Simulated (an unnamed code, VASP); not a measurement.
**MgO in VASP and in the unnamed code**

```
Mg O
1.0
     3.33300    0.00000    0.00000
    -1.66650    2.88646    0.00000
     0.00000    0.00000   28.00000
Mg O
1 1
Direct
  0.33333 0.66667 0.50255
  0.66667 0.33333 0.49745
```

Alike in both runs: task single point; functional LDA; k mesh 9 × 9 × 1; occupations gaussian, width 0.02 eV; no spin polarisation.

```csv
,VASP,unnamed code
version,VASP 6.6.1,unnamed code
potentials or method,"VASP PAW LDA potentials, release 64 (Mg, O)","scalar-relativistic, plane waves, PAW"
plane-wave cutoff (eV),520,420
valence electrons in the cell,8,16
```

```csv
,VASP,unnamed code,unnamed code less VASP
gap on the k mesh at the Fermi level (eV),3.09,3.10,+0.009
least direct gap on the mesh (eV),3.44,3.45,+0.005
rms of the force components (eV/Å),0.460,0.451,-0.0087
```

The unnamed code warns that its potentials were made for another functional, while VASP's fit it. LDA's correlation is that of Perdew and Zunger in VASP and of Perdew and Wang (1992) in the unnamed code. Atom by atom the forces differ by 0.009 eV/Å (rms over components). VASP's potentials hold 8 valence electrons a cell and the unnamed code's 16, so a difference there can come from the potentials and not from the codes.

Cost of the runs:

- unnamed code: 3.8 s of wall time on 1 thread of an Intel Xeon Platinum 8488C (Sapphire Rapids), started by `dft run input.yaml --threads 1 --pin off --max-ram 3072MiB --backend cpu --events-out ev --progress --plain --runs-dir out`.

Each time is that of a single run on a shared host, so it is rough. A run may also have computed things that aren't shown. The unnamed code was a development build.
